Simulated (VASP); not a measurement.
# BaS (P6_3/mmc) in VASP: settings compared

Aim: see how the results for BaS move with the level of theory and the settings. Levels: PBE, PBEsol. Tasks: dielectric tensor, vibrations by perturbation theory.

All numbers are computed with VASP 6.6.1; they aren't measurements. Logs are shortened: lines on timing, memory, paths and dates and some standing lists are left out, and cuts for length are marked.

## Step 1: The cell of the first run

The structure is hexagonal, space group P6_3/mmc (No. 194). Conventional cell: a = 5.384 Å, b = 5.384 Å, c = 6.382 Å, α = 90.00°, β = 90.00°, γ = 120.00°. Ba (site symmetry -6m2) has 5 S at 3.11 to 3.19 Å within 4.1 Å. Within 4.1 Å of S (site symmetry -6m2) lie 5 Ba at 3.11 to 3.19 Å.

## Step 2: Dielectric tensor, PBE

INCAR reads:

```
SYSTEM = BaS
PREC = Accurate ; ENCUT = 520
EDIFF = 1E-8 ; ISMEAR = 0
SIGMA = 0.01 ; LREAL = .False.
LASPH = .True. ; NELM = 80
ALGO = Normal ; ISIF = 2
LWAVE = .False. ; LCHARG = .False.
GGA = PE ; LEPSILON = .True.
```

KPOINTS reads:

```
regular mesh
0
Gamma
  6 6 4
  0 0 0
```

POSCAR reads:

```
BaS
1.0
    5.3844481214      0.0000000000      0.0000000000
   -2.6922240607      4.6630688585      0.0000000000
    0.0000000000      0.0000000000      6.3816974437
Ba S
2 2
Direct
    0.3333333333      0.6666666667      0.2500000000
    0.6666666667      0.3333333333      0.7500000000
    0.6666666667      0.3333333333      0.2500000000
    0.3333333333      0.6666666667      0.7500000000
```

Potentials or basis: VASP PAW PBE potentials, release 64 (Ba_sv, S).

Run with:

```console
$ cat potpaw_PBE.64/Ba_sv/POTCAR potpaw_PBE.64/S/POTCAR > POTCAR
$ mpirun -np 1 vasp_std > vasp.out
```

OUTCAR:

```text
SYSTEM = BaS
   PREC = Accurate
   ENCUT = 520
   EDIFF = 1E-8
   ISMEAR = 0
   LREAL = .False.
   LASPH = .True.
   NELM = 80
   ISIF = 2
   GGA = PE
   LEPSILON = .True.

 ion  position               nearest neighbor table
   1  0.333  0.667  0.250-   3 3.11   3 3.11   3 3.11   4 3.19   4 3.19   2 4.45   2 4.45   2 4.45
                             2 4.45   2 4.45   2 4.45
   2  0.667  0.333  0.750-   4 3.11   4 3.11   4 3.11   3 3.19   3 3.19   1 4.45   1 4.45   1 4.45
                             1 4.45   1 4.45   1 4.45
   3  0.667  0.333  0.250-   1 3.11   1 3.11   1 3.11   2 3.19   2 3.19
   4  0.333  0.667  0.750-   2 3.11   2 3.11   2 3.11   1 3.19   1 3.19

  LATTYP: Found a hexagonal cell.
 ALAT       =     5.3844481214
 C/A-ratio  =     1.1852091988

  Lattice vectors:

 A1 = (   5.3844481214,   0.0000000000,   0.0000000000)
 A2 = (  -2.6922240607,   4.6630688585,   0.0000000000)
 A3 = (   0.0000000000,   0.0000000000,   6.3816974437)

Analysis of symmetry for initial positions (statically):
=====================================================================
 Subroutine PRICEL returns:
 Original cell was already a primitive cell.

 Routine SETGRP: Setting up the symmetry group for a
 hexagonal supercell.

 Subroutine GETGRP returns: Found 24 space group operations
 (whereof 12 operations were pure point group operations)
 out of a pool of 24 trial point group operations.

The static configuration has the point symmetry D_3d.
 The point group associated with its full space group is D_6h.

Analysis of symmetry for dynamics (positions and initial velocities):
=====================================================================
 Subroutine PRICEL returns:
 Original cell was already a primitive cell.

 Routine SETGRP: Setting up the symmetry group for a
 hexagonal supercell.

 Subroutine GETGRP returns: Found 24 space group operations
 (whereof 12 operations were pure point group operations)
 out of a pool of 24 trial point group operations.

The dynamic configuration has the point symmetry D_3d.
 The point group associated with its full space group is D_6h.

 Subroutine INISYM returns: Found 24 space group operations
 (whereof 12 operations are pure point group operations),
 and found     1 'primitive' translations

[... 646 lines left out ...]
      2.69222      1.55436      4.78627        -0.000000     -0.000000      0.000000
      2.69222      1.55436      1.59542        -0.000000     -0.000000      0.000000
     -0.00000      3.10871      4.78627         0.000000      0.000000      0.000000
 -----------------------------------------------------------------------------------
    total drift:                               -0.000000      0.000000     -0.000000

  FREE ENERGIE OF THE ION-ELECTRON SYSTEM (eV)
  ---------------------------------------------------
  free  energy   TOTEN  =       -19.9858349835 eV

  energy  without entropy=      -19.9858349835  energy(sigma->0) =      -19.98583498

 HEAD OF MICROSCOPIC STATIC DIELECTRIC TENSOR (INDEPENDENT PARTICLE, excluding Hartree and local field effects)
 ------------------------------------------------------
           4.306849     0.000000    -0.000000
          -0.000000     4.306849    -0.000000
           0.000000     0.000000     4.595429
 ------------------------------------------------------

 Free energy of the ion-electron system (eV)
  ---------------------------------------------------
  ---------------------------------------------------
  free energy    TOTEN  =        -1.35552638 eV

  energy without entropy =       -1.35552638

------------------------ aborting loop because EDIFF is reached ----------------------------------------

--------------------------------------- Ionic step        2  -------------------------------------------

------------------------ aborting loop because EDIFF is reached ----------------------------------------

--------------------------------------- Ionic step        3  -------------------------------------------

 Free energy of the ion-electron system (eV)
  ---------------------------------------------------
  ---------------------------------------------------
  free energy    TOTEN  =        -1.61665538 eV

  energy without entropy =       -1.61665538

------------------------ aborting loop because EDIFF is reached ----------------------------------------

 PIEZOELECTRIC TENSOR FIELD DIRECTION 3  (e Angst)
 -----------------------------------------------------------------------------
     0.00216 -0.00000  0.00000           ( -0.00003 -0.00000  0.00000)
     0.00000  0.00216  0.00000           (  0.00000 -0.00003  0.00000)
     0.00000 -0.00000 -0.01297           (  0.00000 -0.00000 -0.00002)

 PIEZOELECTRIC TENSOR FIELD DIRECTION 3  (C/m^2)
 -----------------------------------------------------------------------------
     0.00022 -0.00000  0.00000
     0.00000  0.00022  0.00000
     0.00000 -0.00000 -0.00130

 MACROSCOPIC STATIC DIELECTRIC TENSOR (including local field effects in DFT)
 ------------------------------------------------------
           3.700900     0.000000     0.000000
          -0.000000     3.700900     0.000000
           0.000000     0.000000     4.253147
 ------------------------------------------------------

 PIEZOELECTRIC TENSOR (including local field effects)  for field in x, y, z        (e  Angst)
          XX          YY          ZZ          XY          YZ          ZX
  --------------------------------------------------------------------------------
  x     0.00000     0.00000     0.00000     0.00000     0.00000     0.00000
  y     0.00000     0.00000     0.00000     0.00000     0.00000     0.00000
  z     0.00000     0.00000     0.00000     0.00000     0.00000     0.00000

 PIEZOELECTRIC TENSOR (including local field effects)  for field in x, y, z        (C/m^2)
          XX          YY          ZZ          XY          YZ          ZX
  --------------------------------------------------------------------------------
  x     0.00000     0.00000     0.00000     0.00000     0.00000     0.00000
  y     0.00000     0.00000     0.00000     0.00000     0.00000     0.00000
  z     0.00000     0.00000     0.00000     0.00000     0.00000     0.00000

 BORN EFFECTIVE CHARGES (including local field effects) (in |e|, cummulative output)
 ---------------------------------------------------------------------------------
 ion    1
    1     2.13481     0.00000     0.00000
    2     0.00000     2.13481     0.00000
    3     0.00000    -0.00000     2.65425
 ion    2
    1     2.13481     0.00000     0.00000
    2     0.00000     2.13481     0.00000
    3     0.00000     0.00000     2.65425
 ion    3
    1    -2.13481     0.00000     0.00000
    2     0.00000    -2.13481     0.00000
    3    -0.00000     0.00000    -2.65425
 ion    4
    1    -2.13481     0.00000     0.00000
    2     0.00000    -2.13481     0.00000
    3     0.00000     0.00000    -2.65425
```

It took 8.7 min on 1 thread of AMD EPYC 9R45 (Zen 5), shared host; peak memory 0.5 GiB.

Results:

```yaml
Band_gap_on_the_k_mesh: 2.47 eV (least direct gap 2.62 eV)
Electronic_dielectric_tensor_diagonal: 3.70, 3.70, 4.25
Born_charges_mean_of_the_diagonal: Ba +2.31; S -2.31 e
```

Electronic dielectric tensor:
```
3.70 0.00 0.00
0.00 3.70 0.00
0.00 0.00 4.25
```

Born effective charge tensors (e):
atom 1, Ba
```
2.13 0.00 0.00
0.00 2.13 0.00
0.00 0.00 2.65
```
atom 2, Ba
```
2.13 0.00 0.00
0.00 2.13 0.00
0.00 0.00 2.65
```
atom 3, S
```
-2.13  0.00  0.00
 0.00 -2.13  0.00
 0.00  0.00 -2.65
```
atom 4, S
```
-2.13  0.00  0.00
 0.00 -2.13  0.00
 0.00  0.00 -2.65
```

Caveat: spin-orbit coupling is left out, which moves the levels of the heavy elements.

(Part 1 of 2 ends here.)
